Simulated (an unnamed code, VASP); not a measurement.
One calculation of AlP, two programs

INCAR

```
SYSTEM = AlP
PREC = Accurate
ENCUT = 400
EDIFF = 1E-6
ISMEAR = 0
SIGMA = 0.05
LREAL = .False.
LASPH = .True.
NELM = 120
ALGO = Normal
ISIF = 2
LWAVE = .False.
LCHARG = .True.
LDIPOL = .True.
IDIPOL = 3
DIPOL = 0.5 0.5 0.367
GGA = PE
IVDW = 12
LELF = .True.
LVHAR = .True.
LVACPOTAV = .True.
NBANDS = 16
GGA_COMPAT = .False.
NELMDL = -8
```

Contents of KPOINTS:

```
regular mesh
0
Gamma
  9 9 1
  0 0 0
```

Contents of POSCAR:

```
AlP
1.0
    3.9263056458      0.0000000000      0.0000000000
   -1.9631528229      3.4002804323      0.0000000000
    0.0000000000      0.0000000000     17.5175017991
Al P
2 2
Direct
    0.3333333333      0.6666666667      0.2573854966
    1.0000000000      1.0000000000      0.4776652456
    0.6666666667      0.3333333333      0.2568859448
    1.3333333333      0.6666666667      0.4771656938
```

Input for the unnamed code:

```yaml
crystal:
  lattice:
    - [3.9263056458, 0.0, 0.0]
    - [-1.9631528229, 3.4002804323, 0.0]
    - [0.0, 0.0, 17.5175017991]
  atoms:
    - { symbol: Al, position: [0.3333333333, 0.6666666667, 0.2573854966] }
    - { symbol: P, position: [0.6666666667, 0.3333333333, 0.2568859448] }
    - { symbol: Al, position: [1.0, 1.0, 0.4776652456] }
    - { symbol: P, position: [1.3333333333, 0.6666666667, 0.4771656938] }
basis:
  ecutwfc: 420
kpoints:
  mp_grid: { grid: [9, 9, 1] }
hamiltonian:
  xc: pbe
  pseudopotentials: { kind: paw, paw: { folder: soft_1 } }
  dispersion: d3bj
scf:
  occupations: { method: gaussian, width: 0.05 }
output:
  forces: true
  eigenvalues: true
efield:
  axis: 3
  dipole_correction: true
  ramp_width: 0.04
```

Alike in both runs: task single point; functional PBE; dispersion D3(BJ); k mesh 9 × 9 × 1; occupations gaussian, width 0.05 eV; no spin polarisation.

```csv
,VASP,unnamed code
version,VASP 6.6.1,unnamed code
potentials or method,"VASP PAW PBE potentials, release 64 (Al, P), cutoff 400 eV","scalar-relativistic, plane waves, PAW"
valence electrons in the cell,16,16
```

```tsv
	VASP	unnamed code	unnamed code less VASP
gap on the k mesh at the Fermi level (eV)	1.99	1.99	-0.005
least direct gap on the mesh (eV)	2.22	2.22	-0.005
rms of the force components (eV/Å)	0.074	0.074	+0.0001
```

Time and hardware:

- unnamed code: 5 s of wall time on 1 thread of an Arm Neoverse V1, started by `dft run input.yaml --threads 1 --pin off --max-ram 3072MiB --backend cpu --events-out ev --progress --plain --runs-dir out`.

Each run was timed once on a host shared with other jobs, which can slow it. A time includes anything else that the run computed. The unnamed code was a development build. These times show the scale of the cost.
